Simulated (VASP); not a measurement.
# TiMo4 (F-43m) in VASP: single point with PBE

Aim: the single point of TiMo4 with PBE.

All numbers are computed with VASP 6.6.1; they aren't measurements. Logs are shortened: lines on timing, memory, paths and dates and some standing lists are left out, and cuts for length are marked.

### Step 1. The cell of the first run

The structure is cubic, space group F-43m (No. 216). Conventional cell: a = 7.386 Å, b = 7.386 Å, c = 7.386 Å, α = 90.00°, β = 90.00°, γ = 90.00°. Ti (site symmetry -43m) has 12 Mo at 3.06 Å within 4.0 Å. Mo (site symmetry 3m) has 6 Mo at 2.59 to 2.64 Å and 3 Ti at 3.06 Å within 3.4 Å.

The cell was generated, and may not be a known phase.

### Step 2. Single point, PBE

File INCAR:

```
SYSTEM = TiMo4
PREC     = Accurate       ! precision mode
ENCUT    = 500            ! plane-wave cutoff, eV
EDIFF    = 1E-6           ! SCF threshold, eV
ISMEAR   = 0              ! smearing method
SIGMA    = 0.2            ! smearing width, eV
LREAL    = .FALSE.        ! projectors in reciprocal space
LASPH    = .TRUE.         ! aspherical terms in the spheres
NELM     = 120            ! most SCF steps
ALGO     = Normal         ! electronic algorithm
ISIF     = 2              ! what is computed and relaxed
LWAVE    = .FALSE.        ! write WAVECAR
LCHARG   = .FALSE.        ! write CHGCAR
GGA      = PE             ! functional
NBANDS   = 42             ! bands
GGA_COMPAT= .FALSE.
```

File KPOINTS:

```
regular mesh
0
G
  4 4 4
  0 0 0
```

File POSCAR:

```
TiMo4
1.0
    0.0000000000      3.6930983039      3.6930983039
    3.6930983039      0.0000000000      3.6930983039
    3.6930983039      3.6930983039      0.0000000000
Ti Mo
1 4
Direct
    0.0000000000      0.0000000000      0.0000000000
    0.6237497167      0.6237497167      0.6237497167
    0.6237497167      0.6237497167      0.1287508500
    0.6237497167      0.1287508500      0.6237497167
    0.1287508500      0.6237497167      0.6237497167
```

Potentials or basis: VASP PAW PBE potentials, release 64 (Ti_sv, Mo_sv).

Started as:

```bash
cat potpaw_PBE.64/Ti_sv/POTCAR potpaw_PBE.64/Mo_sv/POTCAR > POTCAR
mpirun -np 1 vasp_std > vasp.out
```

OUTCAR:

```text
SYSTEM = TiMo4
   PREC = Accurate
   ENCUT = 500
   EDIFF = 1E-6
   ISMEAR = 0
   LREAL = .FALSE.
   LASPH = .TRUE.
   NELM = 120
   ISIF = 2
   GGA = PE

 ion  position               nearest neighbor table
   1  0.000  0.000  0.000-   3 3.06   4 3.06   5 3.06   2 3.06   2 3.06   2 3.06   4 3.06   4 3.06
                             5 3.06   3 3.06   3 3.06   5 3.06
   2  0.624  0.624  0.624-   3 2.59   4 2.59   5 2.59   5 2.64   4 2.64   3 2.64   1 3.06   1 3.06
                             1 3.06
   3  0.624  0.624  0.129-   2 2.59   4 2.59   5 2.59   4 2.64   5 2.64   2 2.64   1 3.06   1 3.06
                             1 3.06
   4  0.624  0.129  0.624-   2 2.59   3 2.59   5 2.59   5 2.64   3 2.64   2 2.64   1 3.06   1 3.06
                             1 3.06
   5  0.129  0.624  0.624-   2 2.59   3 2.59   4 2.59   4 2.64   3 2.64   2 2.64   1 3.06   1 3.06
                             1 3.06

  LATTYP: Found a face centered cubic cell.
 ALAT       =     7.3861966078

  Lattice vectors:

 A1 = (   0.0000000000,   3.6930983039,   3.6930983039)
 A2 = (   3.6930983039,   0.0000000000,   3.6930983039)
 A3 = (   3.6930983039,   3.6930983039,   0.0000000000)

Analysis of symmetry for initial positions (statically):
=====================================================================
 Subroutine PRICEL returns:
 Original cell was already a primitive cell.

 Routine SETGRP: Setting up the symmetry group for a
 face centered cubic supercell.

 Subroutine GETGRP returns: Found 24 space group operations
 (whereof 24 operations were pure point group operations)
 out of a pool of 48 trial point group operations.

The static configuration has the point symmetry T_d .

Analysis of symmetry for dynamics (positions and initial velocities):
=====================================================================
 Subroutine PRICEL returns:
 Original cell was already a primitive cell.

 Routine SETGRP: Setting up the symmetry group for a
 face centered cubic supercell.

 Subroutine GETGRP returns: Found 24 space group operations
 (whereof 24 operations were pure point group operations)
 out of a pool of 48 trial point group operations.

The dynamic configuration has the point symmetry T_d .

 Subroutine INISYM returns: Found 24 space group operations
 (whereof 24 operations are pure point group operations),
 and found     1 'primitive' translations

----------------------------------------------------------------------------------------

                                     Primitive cell

  volume of cell :     100.7402

  direct lattice vectors                    reciprocal lattice vectors
     0.000000000  3.693098304  3.693098304    -0.135387677  0.135387677  0.135387677
     3.693098304  0.000000000  3.693098304     0.135387677 -0.135387677  0.135387677
     3.693098304  3.693098304  0.000000000     0.135387677  0.135387677 -0.135387677

  length of vectors
     5.222829709  5.222829709  5.222829709     0.234498335  0.234498335  0.234498335

  position of ions in fractional coordinates (direct lattice)
     0.000000000  0.000000000  0.000000000
     0.623749717  0.623749717  0.623749717
     0.623749717  0.623749717  0.128750850
     0.623749717  0.128750850  0.623749717
     0.128750850  0.623749717  0.623749717

  ion indices of the primitive-cell ions
   primitive index   ion index
                 1           1
                 2           2
                 3           3
                 4           4
                 5           5

----------------------------------------------------------------------------------------

 KPOINTS: regular mesh

Automatic generation of k-mesh.
 Grid dimensions read from file:
 generate k-points for:    4    4    4

 Generating k-lattice:

  Cartesian coordinates                     Fractional coordinates (reciprocal lattice)
    -0.033846919  0.033846919  0.033846919     0.250000000  0.000000000  0.000000000
     0.033846919 -0.033846919  0.033846919     0.000000000  0.250000000  0.000000000
     0.033846919  0.033846919 -0.033846919     0.000000000  0.000000000  0.250000000

  Length of vectors
     0.058624584  0.058624584  0.058624584

  Shift w.r.t. Gamma in fractional coordinates (k-lattice)
     0.000000000  0.000000000  0.000000000

 Subroutine IBZKPT returns following result:
 ===========================================

 Found      8 irreducible k-points:

 Following reciprocal coordinates:
            Coordinates               Weight
  0.000000  0.000000  0.000000      1.000000
  0.250000  0.000000  0.000000      8.000000
  0.500000  0.000000  0.000000      4.000000
  0.250000  0.250000  0.000000      6.000000
  0.500000  0.250000  0.000000     24.000000
 -0.250000  0.250000  0.000000     12.000000
  0.500000  0.500000  0.000000      3.000000
 -0.250000  0.500000  0.250000      6.000000
   k-points           NKPTS =      8   k-points in BZ     NKDIM =      8   number of bands    NBANDS=     42
   number of dos      NEDOS =    301   number of ions     NIONS =      5
   total plane-waves  NPLWV =  64000
   dimension x,y,z NGX =    40 NGY =   40 NGZ =   40
   dimension x,y,z NGXF=    80 NGYF=   80 NGZF=   80
   ions per type =               1   4
   NGX,Y,Z   is equivalent  to a cutoff of  12.73, 12.73, 12.73 a.u.
   NGXF,Y,Z  is equivalent  to a cutoff of  25.46, 25.46, 25.46 a.u.
 SYSTEM =  TiMo4
   PREC   = accura    normal or accurate (medium, high low for compatibility)
   ISTART =      0    job   : 0-new  1-cont  2-samecut
   ICHARG =      2    charge: 1-file 2-atom 10-const
   ISPIN  =      1    spin polarized calculation?
   LNONCOLLINEAR =      F non collinear calculations
   LSORBIT =      F    spin-orbit coupling
   LASPH  =      T    aspherical Exc in radial PAW
   ENCUT  =  500.0 eV  36.75 Ry    6.06 a.u.   9.52  9.52  9.52*2*pi/ulx,y,z
   NELM   =    120;   NELMIN=  2; NELMDL= -5     # of ELM steps
   EDIFF  = 0.1E-05   stopping-criterion for ELM
   LREAL  =      F    real-space projection
   EDIFFG = 0.1E-04   stopping-criterion for IOM
   NSW    =      0    number of steps for IOM
   IBRION =     -1    ionic relax: 0-MD 1-quasi-New 2-CG
   NFREE  =      0    steps in history (QN), initial steepest desc. (CG)
   ISIF   =      2    stress and relaxation
   ISYM   =      2    0-nonsym 1-usesym 2-fastsym
   POTIM  = 0.5000    time-step for ionic-motion
   TEBEG  =    0.0;   TEEND  =   0.0 temperature during run
   PSTRESS=    0.0 pullay stress
   NELECT =      68.0000    total number of electrons
   NUPDOWN=      -1.0000    fix difference up-down
   EMIN   =  10.00;   EMAX   =-10.00  energy-range for DOS
   EFERMI =   0.00;   METHOD = LEGACY
   ISMEAR =     0;   SIGMA  =   0.20  broadening in eV -4-tet -1-fermi 0-gaus
   EFERMI_NEDOS =   21; number of points for ismear=-14 and -15
   IALGO  =     38    algorithm
   IMIX   =      4    mixing-type and parameters
     AMIX     =   0.40;   BMIX     =  1.00
     AMIX_MAG =   1.60;   BMIX_MAG =  1.00
  volume/ion in A,a.u.               =      20.15       135.97
  Fermi-wavevector in a.u.,A,eV,Ry     =   1.436074  2.713787 28.059426  2.062310
  Thomas-Fermi vector in A             =   2.555303
   LORBIT       =      0    0 simple, 1 ext, 2 COOP (PROOUT), +10 PAW based schemes
   GGA     = PE    functional components
   LHFCALC =     F    Hartree Fock is set to
   AEXX    =    0.0000 exact exchange contribution
   IVDW    =     0    specifies the selected vdW correction
   LEPSILON=     F    determine dielectric tensor
   LRPA    =     F    only Hartree local field effects (RPA)
 non-spin polarized calculation
 Gauss-broadening in eV      SIGMA  =   0.20
  energy-cutoff  :      500.00
  volume of cell :      100.74
 maximum number of plane-waves:      2637
 NGX is ok and might be reduce to    40

 number of electron      68.0000007 magnetization

 Free energy of the ion-electron system (eV)
  ---------------------------------------------------
  ext. energy  EPLUGINS =         0.00000000
  ---------------------------------------------------
  free energy    TOTEN  =       -46.81949107 eV

  energy without entropy =      -46.66839863  energy(sigma->0) =      -46.74394485

 E-fermi :   7.9672     XC(G=0): -11.4328

 val. band max:        7.9137710471   @ k =   0.2500   0.2500   0.0000
 cond. band min:       7.9961737724   @ k =   0.2500   0.0000   0.0000
 fundamental gap:      0.0824027254
 Fermi energy:         7.9672489873

 k-point     1 :       0.0000    0.0000    0.0000
  band No.  band energies     occupation
      1     -52.6984      2.00000
      2     -52.3249      2.00000
      3     -52.3249      2.00000
      4     -52.3249      2.00000
      5     -49.1623      2.00000
      6     -28.0730      2.00000
[... 34 lines left out ...]
     41      10.6316      0.00000
     42      10.9538      0.00000

 k-point     2 :       0.2500    0.0000    0.0000
  band No.  band energies     occupation
      1     -52.6609      2.00000
      2     -52.3649      2.00000
      3     -52.3250      2.00000
      4     -52.3250      2.00000
      5     -49.1624      2.00000
      6     -27.8972      2.00000
[... 34 lines left out ...]
     41      10.2844      0.00000
     42      10.7634      0.00000

 k-point     3 :       0.5000    0.0000    0.0000
  band No.  band energies     occupation
      1     -52.6088      2.00000
      2     -52.4195      2.00000
      3     -52.3252      2.00000
      4     -52.3252      2.00000
      5     -49.1625      2.00000
      6     -27.7021      2.00000
[... 34 lines left out ...]
     41      10.0747      0.00000
     42      10.4523      0.00000

 k-point     4 :       0.2500    0.2500    0.0000
  band No.  band energies     occupation
      1     -52.6460      2.00000
      2     -52.3804      2.00000
      3     -52.3252      2.00000
      4     -52.3252      2.00000
      5     -49.1624      2.00000
      6     -27.8187      2.00000
[... 34 lines left out ...]
     41      10.6191      0.00000
     42      10.6198      0.00000

 k-point     5 :       0.5000    0.2500    0.0000
  band No.  band energies     occupation
      1     -52.5831      2.00000
      2     -52.4457      2.00000
      3     -52.3255      2.00000
      4     -52.3254      2.00000
      5     -49.1626      2.00000
      6     -27.5528      2.00000
[... 34 lines left out ...]
     41      10.2019      0.00000
     42      10.3014      0.00000

 k-point     6 :      -0.2500    0.2500    0.0000
  band No.  band energies     occupation
      1     -52.6090      2.00000
      2     -52.4191      2.00000
      3     -52.3255      2.00000
      4     -52.3252      2.00000
      5     -49.1625      2.00000
      6     -27.6627      2.00000
[... 34 lines left out ...]
     41      10.2448      0.00000
     42      10.3993      0.00000

 k-point     7 :       0.5000    0.5000    0.0000
  band No.  band energies     occupation
      1     -52.5357      2.00000
      2     -52.4938      2.00000
      3     -52.3256      2.00000
      4     -52.3256      2.00000
      5     -49.1626      2.00000
      6     -27.3474      2.00000
[... 34 lines left out ...]
     41       9.9858      0.00000
     42       9.9858      0.00000

 k-point     8 :      -0.2500    0.5000    0.2500
  band No.  band energies     occupation
      1     -52.5357      2.00000
      2     -52.4939      2.00000
      3     -52.3256      2.00000
      4     -52.3256      2.00000
      5     -49.1627      2.00000
      6     -27.3156      2.00000
[... 34 lines left out ...]
     41       9.9911      0.00000
     42      10.4400      0.00000

------------------------ aborting loop because EDIFF is reached ----------------------------------------

  FORCE on cell =-STRESS in cart. coord.  units (eV):
  Direction    XX          YY          ZZ          XY          YZ          ZX
  --------------------------------------------------------------------------------------
  -------------------------------------------------------------------------------------
  Total        0.1471642      0.1471642      0.1471642      0.0000000      0.0000000      0.0000000
  in kB        2.3405075      2.3405075      2.3405075      0.0000000      0.0000000      0.0000000
  external PRESSURE =       2.3405075 kB  Pullay stress =       0.0000000 kB

 VOLUME and BASIS-vectors are now :
 -----------------------------------------------------------------------------
  energy-cutoff  :      500.00
  volume of cell :      100.74
      direct lattice vectors                 reciprocal lattice vectors
     0.000000000  3.693098304  3.693098304    -0.135387677  0.135387677  0.135387677
     3.693098304  0.000000000  3.693098304     0.135387677 -0.135387677  0.135387677
     3.693098304  3.693098304  0.000000000     0.135387677  0.135387677 -0.135387677

 POSITION                                       TOTAL-FORCE (eV/Angst)
 -----------------------------------------------------------------------------------
      0.00000      0.00000      0.00000        -0.000000     -0.000000     -0.000000
      4.60714      4.60714      4.60714         0.011685      0.011685      0.011685
      2.77906      2.77906      4.60714        -0.011685     -0.011685      0.011685
      2.77906      4.60714      2.77906        -0.011685      0.011685     -0.011685
      4.60714      2.77906      2.77906         0.011685     -0.011685     -0.011685
 -----------------------------------------------------------------------------------
    total drift:                               -0.000002     -0.000002     -0.000002

  FREE ENERGIE OF THE ION-ELECTRON SYSTEM (eV)
  ---------------------------------------------------
  free  energy   TOTEN  =       -46.8194910671 eV

  energy  without entropy=      -46.6683986293  energy(sigma->0) =      -46.74394485
```

Run time: 53 s. Hardware: 1 thread of Intel Xeon 8481C, shared host; peak memory 0.24 GiB.

Results:

```
Free energy            : -46.8195 eV
Pressure               : 0.2 GPa
Largest force          : 0.020 eV/Å
Band gap on the k mesh : zero (bands 34 and 35 overlap by 1.02 eV)
```

Forces on the atoms (eV/Å):
```
Ti   0.000  0.000  0.000
Mo   0.012  0.012  0.012
Mo  -0.012 -0.012  0.012
Mo  -0.012  0.012 -0.012
Mo   0.012 -0.012 -0.012
```

Levels at points of the mesh, in eV from the Fermi level:
| k point | band 32 | band 33 | band 34 | band 35 | band 36 | band 37 |
| --- | --- | --- | --- | --- | --- | --- |
| (0.00, 0.00, 0.00) | 0.40 | 0.62 | 0.62 | 0.62 | 2.27 | 2.27 |
| (0.50, 0.00, 0.00) | -0.53 | -0.53 | -0.48 | -0.39 | -0.39 | 1.51 |
| (0.50, 0.50, 0.00) | -0.68 | -0.62 | -0.25 | -0.25 | -0.13 | -0.13 |

Caveat: the k points lie up to 0.37 Å⁻¹ apart, too coarse for converged energies and pressures of a metal.

The gap in the log of VASP goes by the Fermi energy; the results here count the filled bands.